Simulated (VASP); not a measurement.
# RaSi (Pm-3m) in VASP: notebook, part 2 of 2

VASP 6.6.1.

## (3) Single point, PBEsol (33.08 Å³/atom)

This run uses another cell than the first one, of 33.08 Å³/atom.

Contents of INCAR:

```
SYSTEM = RaSi
PREC = Accurate
ENCUT = 500
EDIFF = 1E-6
ISMEAR = 0
SIGMA = 0.05
LREAL = .False.
LASPH = .True.
NELM = 120
ALGO = Normal
ISIF = 2
LWAVE = .False.
LCHARG = .False.
GGA = PS
NBANDS = 14
GGA_COMPAT = .False.
```

Contents of KPOINTS:

```
Automatic mesh
0
Gamma
  4 4 4
  0 0 0
```

Contents of POSCAR:

```
RaSi
1.0
    4.0446653615      0.0000000000      0.0000000000
    0.0000000000      4.0446653615      0.0000000000
    0.0000000000      0.0000000000      4.0446653615
Ra Si
1 1
Direct
    0.0000000000      0.0000000000      0.0000000000
    0.5000000000      0.5000000000      0.5000000000
```

Potentials or basis: VASP PAW PBE potentials, release 64 (Ra_sv, Si).

Launch:

```bash
cat potpaw_PBE.64/Ra_sv/POTCAR potpaw_PBE.64/Si/POTCAR > POTCAR
mpirun -np 1 vasp_std > vasp.out
```

OUTCAR:

```text
SYSTEM = RaSi
   PREC = Accurate
   ENCUT = 500
   EDIFF = 1E-6
   ISMEAR = 0
   LREAL = .False.
   LASPH = .True.
   NELM = 120
   ISIF = 2
   GGA = PS

 ion  position               nearest neighbor table
   1  0.000  0.000  0.000-
   2  0.500  0.500  0.500-

  LATTYP: Found a simple cubic cell.
 ALAT       =     4.0446653615

  Lattice vectors:

 A1 = (   4.0446653615,   0.0000000000,   0.0000000000)
 A2 = (   0.0000000000,   4.0446653615,   0.0000000000)
 A3 = (   0.0000000000,   0.0000000000,   4.0446653615)

Analysis of symmetry for initial positions (statically):
=====================================================================
 Subroutine PRICEL returns:
 Original cell was already a primitive cell.

 Routine SETGRP: Setting up the symmetry group for a
 simple cubic supercell.

 Subroutine GETGRP returns: Found 48 space group operations
 (whereof 48 operations were pure point group operations)
 out of a pool of 48 trial point group operations.

The static configuration has the point symmetry O_h .

Analysis of symmetry for dynamics (positions and initial velocities):
=====================================================================
 Subroutine PRICEL returns:
 Original cell was already a primitive cell.

 Routine SETGRP: Setting up the symmetry group for a
 simple cubic supercell.

 Subroutine GETGRP returns: Found 48 space group operations
 (whereof 48 operations were pure point group operations)
 out of a pool of 48 trial point group operations.

The dynamic configuration has the point symmetry O_h .

 Subroutine INISYM returns: Found 48 space group operations
 (whereof 48 operations are pure point group operations),
 and found     1 'primitive' translations

----------------------------------------------------------------------------------------

                                     Primitive cell

  volume of cell :      66.1680
[... 101 lines left out ...]
   AEXX    =    0.0000 exact exchange contribution
   IVDW    =     0    specifies the selected vdW correction
   LEPSILON=     F    determine dielectric tensor
   LRPA    =     F    only Hartree local field effects (RPA)
 non-spin polarized calculation
 Gauss-broadening in eV      SIGMA  =   0.05
  energy-cutoff  :      500.00
  volume of cell :       66.17
 maximum number of plane-waves:      1743
 NGX is ok and might be reduce to    30
   NGX = 15   NGY = 15   NGZ = 15

 number of electron      14.0000003 magnetization

 Free energy of the ion-electron system (eV)
  ---------------------------------------------------
  ext. energy  EPLUGINS =         0.00000000
  ---------------------------------------------------
  free energy    TOTEN  =        -7.21744059 eV

  energy without entropy =       -7.21261989  energy(sigma->0) =       -7.21503024

 E-fermi :   4.4466     XC(G=0):  -9.4305

 val. band max:        4.4313949149   @ k =   0.2500   0.2500   0.0000
 cond. band min:       4.8953849291   @ k =   0.5000   0.0000   0.0000
 fundamental gap:      0.4639900142
 Fermi energy:         4.4466234320

 k-point     1 :       0.0000    0.0000    0.0000
  band No.  band energies     occupation
      1     -25.0520      2.00000
      2      -6.5138      2.00000
      3      -6.5138      2.00000
      4      -6.5138      2.00000
      5      -3.1211      2.00000
      6       5.1374      0.00000
      7       5.1374      0.00000
      8       5.8679      0.00000
      9       5.8679      0.00000
     10       5.8679      0.00000
     11       8.5361      0.00000
     12      10.5977      0.00000
     13      10.5977      0.00000
     14      10.5977      0.00000
[... 139 lines left out ...]
      1     -24.9087      2.00000
      2      -7.2003      2.00000
      3      -7.2003      2.00000
      4      -7.2003      2.00000
      5      -1.1259      2.00000
      6       2.1987      2.00000
      7       2.1987      2.00000
      8       2.1987      2.00000
      9      10.6150      0.00000
     10      10.6150      0.00000
     11      10.6150      0.00000
     12      13.5187      0.00000
     13      13.5187      0.00000
     14      13.5188      0.00000

------------------------ aborting loop because EDIFF is reached ----------------------------------------

  FORCE on cell =-STRESS in cart. coord.  units (eV):
  Direction    XX          YY          ZZ          XY          YZ          ZX
  --------------------------------------------------------------------------------------
  -------------------------------------------------------------------------------------
  Total        0.0077608      0.0077608      0.0077608      0.0000000     -0.0000000     -0.0000000
  in kB        0.1879194      0.1879194      0.1879194      0.0000000     -0.0000000     -0.0000000
  external PRESSURE =       0.1879194 kB  Pullay stress =       0.0000000 kB

 VOLUME and BASIS-vectors are now :
 -----------------------------------------------------------------------------
  energy-cutoff  :      500.00
  volume of cell :       66.17
      direct lattice vectors                 reciprocal lattice vectors
     4.044665361  0.000000000  0.000000000     0.247239242  0.000000000  0.000000000
     0.000000000  4.044665361  0.000000000     0.000000000  0.247239242  0.000000000
     0.000000000  0.000000000  4.044665361     0.000000000  0.000000000  0.247239242

 POSITION                                       TOTAL-FORCE (eV/Angst)
 -----------------------------------------------------------------------------------
      0.00000      0.00000      0.00000         0.000000      0.000000      0.000000
      2.02233      2.02233      2.02233         0.000000      0.000000      0.000000
 -----------------------------------------------------------------------------------
    total drift:                               -0.000000     -0.000000     -0.000000

  FREE ENERGIE OF THE ION-ELECTRON SYSTEM (eV)
  ---------------------------------------------------
  free  energy   TOTEN  =        -7.2174405928 eV

  energy  without entropy=       -7.2126198903  energy(sigma->0) =       -7.21503024
```

OSZICAR:

```text
N       E                     dE             d eps       ncg     rms          rms(c)
DAV:   1     0.797301671429E+02    0.79730E+02   -0.51048E+03   280   0.815E+02
DAV:   2    -0.622113239892E+00   -0.80352E+02   -0.74662E+02   332   0.171E+02
DAV:   3    -0.709435924586E+01   -0.64722E+01   -0.64211E+01   400   0.487E+01
DAV:   4    -0.727240872260E+01   -0.17805E+00   -0.17781E+00   406   0.103E+01
DAV:   5    -0.728196977230E+01   -0.95610E-02   -0.95607E-02   478   0.183E+00    0.130E+01
DAV:   6    -0.723324004505E+01    0.48730E-01   -0.43225E-02   370   0.110E+00    0.815E+00
DAV:   7    -0.721821337265E+01    0.15027E-01   -0.78704E-02   364   0.150E+00    0.734E-01
DAV:   8    -0.721751009464E+01    0.70328E-03   -0.13731E-02   376   0.724E-01    0.399E-01
DAV:   9    -0.721749142541E+01    0.18669E-04   -0.11370E-03   396   0.201E-01    0.703E-01
DAV:  10    -0.721744059944E+01    0.50826E-04   -0.86329E-05   358   0.711E-02    0.614E-02
DAV:  11    -0.721744156195E+01   -0.96251E-06   -0.26399E-05   394   0.313E-02    0.115E-01
DAV:  12    -0.721744059281E+01    0.96914E-06   -0.45783E-06   358   0.118E-02
   1 F= -.72174406E+01 E0= -.72150302E+01  d E =-.482070E-02
```

stdout:

```text
POSCAR found type information on POSCAR RaSi
 POSCAR found :  2 types and       2 ions
 scaLAPACK will be used
 -----------------------------------------------------------------------------
|                                                                             |
|                                                                             |
|     You enforced a specific xc type in the INCAR file but a different       |
|     I HOPE YOU KNOW WHAT YOU ARE DOING!                                     |
|                                                                             |
 -----------------------------------------------------------------------------

 LDA part: xc-table for (Slater+PW92), standard interpolation
 POSCAR, INCAR and KPOINTS ok, starting setup
 FFT: planning ... GRIDC
 FFT: planning ... GRID_SOFT
 FFT: planning ... GRID
 WAVECAR not read
 entering main loop
```

Run time: 9.5 s. Hardware: 1 thread of Intel Xeon Platinum 8259CL at 2.50GHz (Skylake/Cascade Lake), shared host; peak memory 0.17 GiB.

Results:

```yaml
Free_energy: -7.2174 eV
Pressure: 0.0 GPa
Band_gap_on_the_k_mesh: zero (bands 7 and 8 overlap by 3.16 eV)
```

Levels at points of the mesh, in eV from the Fermi level:
| k point | band 5 | band 6 | band 7 | band 8 | band 9 | band 10 |
| --- | --- | --- | --- | --- | --- | --- |
| (0.00, 0.00, 0.00) | -7.57 | 0.69 | 0.69 | 1.42 | 1.42 | 1.42 |
| (0.50, 0.00, 0.00) | -5.70 | -2.87 | 0.45 | 0.45 | 1.91 | 3.85 |
| (0.50, 0.50, 0.00) | -6.49 | -0.36 | -0.36 | 0.96 | 1.57 | 3.61 |
| (0.50, 0.50, 0.50) | -5.57 | -2.25 | -2.25 | -2.25 | 6.17 | 6.17 |

Caveat: the k points lie up to 0.39 Å⁻¹ apart, too coarse for converged energies and pressures of a metal; the PAW data sets were made with another functional, which shifts forces and pressure a little; spin-orbit coupling is left out, which moves the levels of the heavy elements.

## (4) Single point, PBEsol (36.30 Å³/atom)

This run uses another cell than the first one, of 36.30 Å³/atom.

Contents of INCAR:

```
PREC = Accurate
ENCUT = 500
EDIFF = 1E-6
ISMEAR = 0
SIGMA = 0.05
LREAL = False
LASPH = True
NELM = 120
ALGO = Normal
ISIF = 2
LWAVE = False
LCHARG = False
GGA = PS
NBANDS = 14
GGA_COMPAT = False
```

Contents of KPOINTS:

```
Automatic mesh
0
Gamma
  4 4 4
```

Contents of POSCAR:

```
RaSi
1.0
    4.1716716937      0.0000000000      0.0000000000
    0.0000000000      4.1716716937      0.0000000000
    0.0000000000      0.0000000000      4.1716716937
Ra Si
1 1
Direct
    0.0000000000      0.0000000000      0.0000000000
    0.5000000000      0.5000000000      0.5000000000
```

Launch:

```bash
cat potpaw_PBE.64/Ra_sv/POTCAR potpaw_PBE.64/Si/POTCAR > POTCAR
mpirun -np 1 vasp_std > vasp.out
```

Wall time 10 s (1 thread of Intel Xeon Platinum 8259CL at 2.50GHz (Skylake/Cascade Lake), shared host); peak memory 0.17 GiB.

It converged, with:

```
Free energy            : -7.1605 eV
Pressure               : -2.6 GPa
Band gap on the k mesh : zero (bands 7 and 8 overlap by 2.82 eV)
```

Levels at points of the mesh, in eV from the Fermi level:
```csv
k point,band 5,band 6,band 7,band 8,band 9,band 10
"(0.00, 0.00, 0.00)",-7.27,0.93,0.93,1.33,1.33,1.33
"(0.50, 0.00, 0.00)",-5.76,-2.60,0.54,0.54,2.01,4.04
"(0.50, 0.50, 0.00)",-6.27,-0.37,-0.37,1.02,1.56,3.60
"(0.50, 0.50, 0.50)",-5.52,-1.90,-1.90,-1.90,5.71,5.71
```

Caveat: the k points lie up to 0.38 Å⁻¹ apart, too coarse for converged energies and pressures of a metal; the PAW data sets were made with another functional, which shifts forces and pressure a little; spin-orbit coupling is left out, which moves the levels of the heavy elements.

## (5) Single point, PBEsol (40.22 Å³/atom)

This run uses another cell than the first one, of 40.22 Å³/atom.

INCAR is that of step 4.

KPOINTS is that of step 4.

Contents of POSCAR:

```
RaSi
1.0
    4.3167912965      0.0000000000      0.0000000000
    0.0000000000      4.3167912965      0.0000000000
    0.0000000000      0.0000000000      4.3167912965
Ra Si
1 1
Direct
    0.0000000000      0.0000000000      0.0000000000
    0.5000000000      0.5000000000      0.5000000000
```

Launch:

```bash
cat potpaw_PBE.64/Ra_sv/POTCAR potpaw_PBE.64/Si/POTCAR > POTCAR
mpirun -np 1 vasp_std > vasp.out
```

Run time: 11 s. Hardware: 1 thread of Intel Xeon Platinum 8259CL at 2.50GHz (Skylake/Cascade Lake), shared host; peak memory 0.18 GiB.

The run converged. Its results:

* Free energy: -6.9820 eV
* Pressure: -4.5 GPa
* Band gap on the k mesh: zero (bands 7 and 8 overlap by 2.69 eV)

Levels at points of the mesh, in eV from the Fermi level:
```csv
k point,band 5,band 6,band 7,band 8,band 9,band 10
"(0.00, 0.00, 0.00)",-6.98,1.11,1.11,1.23,1.23,1.23
"(0.50, 0.00, 0.00)",-5.82,-2.36,0.60,0.60,2.07,4.18
"(0.50, 0.50, 0.00)",-6.10,-0.38,-0.38,1.04,1.50,3.35
"(0.50, 0.50, 0.50)",-5.51,-1.58,-1.58,-1.58,5.23,5.23
```

Caveat: the k points lie up to 0.36 Å⁻¹ apart, too coarse for converged energies and pressures of a metal; the PAW data sets were made with another functional, which shifts forces and pressure a little; spin-orbit coupling is left out, which moves the levels of the heavy elements.

## (6) Single point, PBEsol (38.21 Å³/atom)

This run uses another cell than the first one, of 38.21 Å³/atom.

Contents of INCAR:

```
ALGO = Normal
EDIFF = 1E-6
ENCUT = 500
GGA = PS
GGA_COMPAT = False
ISIF = 2
ISMEAR = 0
LASPH = True
LCHARG = False
LREAL = False
LWAVE = False
NBANDS = 14
NELM = 120
PREC = Accurate
SIGMA = 0.05
```

Contents of KPOINTS:

```
k-points
0
Gamma
  4 4 4
```

Contents of POSCAR:

```
RaSi
1.0
    4.2436112050      0.0000000000      0.0000000000
    0.0000000000      4.2436112050      0.0000000000
    0.0000000000      0.0000000000      4.2436112050
Ra Si
1 1
Direct
    0.0000000000      0.0000000000      0.0000000000
    0.5000000000      0.5000000000      0.5000000000
```

Potentials or basis: VASP PAW PBE potentials, release 64 (Ra_sv, Si).

Launch:

```bash
cat potpaw_PBE.64/Ra_sv/POTCAR potpaw_PBE.64/Si/POTCAR > POTCAR
mpirun -np 1 vasp_std > vasp.out
```

Wall time 10 s (1 thread of Intel Xeon Platinum 8259CL at 2.50GHz (Skylake/Cascade Lake), shared host); peak memory 0.18 GiB.

The run converged. Its results:

```
Free energy            : -7.0846 eV
Pressure               : -3.7 GPa
Band gap on the k mesh : zero (bands 7 and 8 overlap by 2.76 eV)
```

Levels at points of the mesh, in eV from the Fermi level:
```csv
k point,band 4,band 5,band 6,band 7,band 8,band 9,band 10,band 11
"(0.00, 0.00, 0.00)",-11.15,-7.12,1.03,1.03,1.28,1.28,1.28,3.05
"(0.50, 0.00, 0.00)",-11.07,-5.79,-2.47,0.58,0.58,2.05,4.12,5.77
"(0.50, 0.50, 0.00)",-11.00,-6.18,-0.37,-0.37,1.04,1.53,3.48,3.60
"(0.50, 0.50, 0.50)",-11.61,-5.51,-1.73,-1.73,-1.73,5.47,5.47,5.47
```

Caveat: the k points lie up to 0.37 Å⁻¹ apart, too coarse for converged energies and pressures of a metal; the PAW data sets were made with another functional, which shifts forces and pressure a little; spin-orbit coupling is left out, which moves the levels of the heavy elements.

## (7) Summary

| cell | gap on the mesh (eV) | pressure (GPa) |
| --- | --- | --- |
| a = 4.101 Å, 2 atoms | none | -1.3 |
| a = 4.045 Å, 2 atoms | none | 0.0 |
| a = 4.172 Å, 2 atoms | none | -2.6 |
| a = 4.317 Å, 2 atoms | none | -4.5 |
| a = 4.244 Å, 2 atoms | none | -3.7 |

Alike in all rows: task single point; level PBEsol; potentials or basis VASP PAW PBE potentials, release 64 (Ra_sv, Si); no spin polarisation; k mesh 4 × 4 × 4; cutoff (eV) 500; smearing gaussian 0.05 eV.

Caveats: all runs use coarse meshes; the PAW data sets were made with another functional, which shifts forces and pressure a little; spin-orbit coupling is left out, which moves the levels of the heavy elements.

Absolute energies hang on the potentials; compare differences alone.

The gap in the log of VASP goes by the Fermi energy; the results here count the filled bands.